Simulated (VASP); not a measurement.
Wanted: the native input for a VASP 6.6.1 run.

```
Task                   : single point
Functional             : r2SCAN
Potentials or basis    : VASP PAW PBE potentials, release 64 (Ni)
Cutoff                 : 520 eV
k mesh                 : 15 × 15 × 15
Occupations            : gaussian, width 0.01 eV
Spin                   : no spin polarisation
Dipole correction      : no
Further INCAR settings : ALGO = Normal; EDIFF = 1e-07; NBANDS = 11
```

Ni:

```
Ni
1.0
     0.00000    1.73306    1.73306
     1.73306    0.00000    1.73306
     1.73306    1.73306    0.00000
Ni
1
Direct
  0.00000 0.00000 0.00000
```

The input as run:

POSCAR

```
Ni
1.0
    0.0000000000      1.7330608651      1.7330608651
    1.7330608651      0.0000000000      1.7330608651
    1.7330608651      1.7330608651      0.0000000000
Ni
1
Direct
    0.0000000000      0.0000000000      0.0000000000
```

INCAR.step1

```
PREC = Accurate
ENCUT = 520
ISMEAR = 0
SIGMA = 0.01
LREAL = False
LASPH = True
NELM = 100
NBANDS = 11
GGA = PE
ALGO = Normal
EDIFF = 1E-4
LWAVE = True
LCHARG = False
```

INCAR.step2

```
PREC = Accurate
ENCUT = 520
EDIFF = 1E-7
ISMEAR = 0
SIGMA = 0.01
LREAL = False
LASPH = True
NELM = 100
ALGO = Normal
ISIF = 2
LWAVE = False
LCHARG = True
METAGGA = R2SCAN
LMIXTAU = True
LELF = True
LVHAR = True
NBANDS = 11
ISTART = 1
```

KPOINTS

```
regular mesh
0
Gamma
  15 15 15
```

Potentials or basis: VASP PAW PBE potentials, release 64 (Ni).

Command:

```console
$ cat potpaw_PBE.64/Ni/POTCAR > POTCAR
$ cp INCAR.step1 INCAR
$ mpirun -np 1 vasp_std > vasp.out
$ cp INCAR.step2 INCAR
$ mpirun -np 1 vasp_std > vasp.out
```

It gave:

```json
{"Pressure": "-0.1 GPa", "Band gap on the k mesh": "zero (bands 5 and 6 overlap by 1.12 eV)"}
```

Caveat: the PAW data sets were made with another functional, which shifts forces and pressure a little; the run has no spin polarisation.

It took 32 s on 1 thread of Intel(R) Xeon(R) 6975P-C (Granite Rapids) (shared host), peak memory 0.12 GiB.
